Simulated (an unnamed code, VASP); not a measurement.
# YIn3N4: VASP beside the unnamed code

The input INCAR:

```
SYSTEM = YIn3N4
PREC = Accurate
ENCUT = 520
EDIFF = 1E-6
ISMEAR = -1
SIGMA = 0.02
LREAL = .False.
LASPH = .True.
NELM = 150
ALGO = Normal
ISIF = 2
LWAVE = .False.
LCHARG = .True.
MAGMOM = 0 0 0 0 0 0 0 0 0 0 0 0 0 0 0 0 0 0 0 0 0 0 0 0
LORBIT = 11
LSORBIT = .True.
GGA_COMPAT = .False.
LORBMOM = .True.
LMAXMIX = 4
GGA = PE
LVHAR = .True.
NBANDS = 88
KPAR = 4
```

The input KPOINTS:

```
Automatic mesh
0
Gamma
  12 12 2
  0 0 0
```

File POSCAR:

```
YIn3N4
1.0
    3.6171292672      0.0000000000      0.0000000000
   -1.8085646336      3.1325258342      0.0000000000
    0.0000000000      0.0000000000     11.4600052025
In Y N
3 1 4
Direct
    0.3333333333      0.6666666667      0.0036310858
    0.3333333333      0.6666666667      0.4937375156
    0.6666666667      0.3333333333      0.2485443797
    0.6666666667      0.3333333333      0.7444722920
    0.3333333333      0.6666666667      0.1934604162
    0.3333333333      0.6666666667      0.6825012026
    0.6666666667      0.3333333333      0.4386406437
    0.6666666667      0.3333333333      0.9450124644
```

Input for the unnamed code:

```yaml
crystal:
  lattice:
    - [3.6171292672, 0.0, 0.0]
    - [-1.8085646336, 3.1325258342, 0.0]
    - [0.0, 0.0, 11.4600052025]
  atoms:
    - { symbol: In, position: [0.3333333333, 0.6666666667, 0.0036310858] }
    - { symbol: In, position: [0.3333333333, 0.6666666667, 0.4937375156] }
    - { symbol: In, position: [0.6666666667, 0.3333333333, 0.2485443797] }
    - { symbol: "Y", position: [0.6666666667, 0.3333333333, 0.744472292] }
    - { symbol: "N", position: [0.3333333333, 0.6666666667, 0.1934604162] }
    - { symbol: "N", position: [0.3333333333, 0.6666666667, 0.6825012026] }
    - { symbol: "N", position: [0.6666666667, 0.3333333333, 0.4386406437] }
    - { symbol: "N", position: [0.6666666667, 0.3333333333, 0.9450124644] }
kpoints:
  mp_grid: { grid: [12, 12, 2] }
  band_path:
    path:
      - [0.0, 0.0, 0.0]
      - [0.5, 0.0, 0.0]
      - [0.3333333333, 0.3333333333, 0.0]
      - [0.0, 0.0, 0.5]
      - [0.5, 0.0, 0.5]
      - [0.3333333333, 0.3333333333, 0.5]
    npoints: 1
hamiltonian:
  xc: pbe
scf:
  occupations: { method: fermi_dirac, width: 0.02 }
  n_extra_bands: 12
magnetization:
  noncollinear: true
  spin_orbit: true
output:
  forces: true
  stress: true
  eigenvalues: true
```

Alike in both runs: task single point; functional PBE; k mesh 12 × 12 × 2; occupations fermi-dirac, width 0.02 eV; non-collinear spin, spin-orbit coupling.

|  | VASP | unnamed code |
| --- | --- | --- |
| version | VASP 6.6.1 | unnamed code |
| potentials or method | VASP PAW PBE potentials, release 64 (In_d, Y_sv, N) | plane waves, PAW |
| plane-wave cutoff (eV) | 520 | 420 |
| valence electrons in the cell | 70 | 70 |

```tsv
	VASP	unnamed code	unnamed code less VASP
pressure (GPa)	3.1	3.0	-0.11
traceless stress, the component that is largest in VASP (GPa)	0.13	0.11	-0.022
rms of the force components (eV/Å)	0.049	0.042	-0.0075
```

Atom by atom the forces differ by 0.008 eV/Å (rms over components). The functional is the same, so the differences come from potentials, cutoffs and numerics.

Run times:

- unnamed code: 22 s of wall time on 4 threads of an AMD EPYC 9R45 (Zen 5), started by `dft run input.yaml --threads 4 --pin off --max-ram 6451MiB --backend cpu --events-out ev --progress --plain --runs-dir out`.

Each time is that of a single run on a shared host, so it is rough. A run may also have computed things that aren't shown. The unnamed code was a development build.
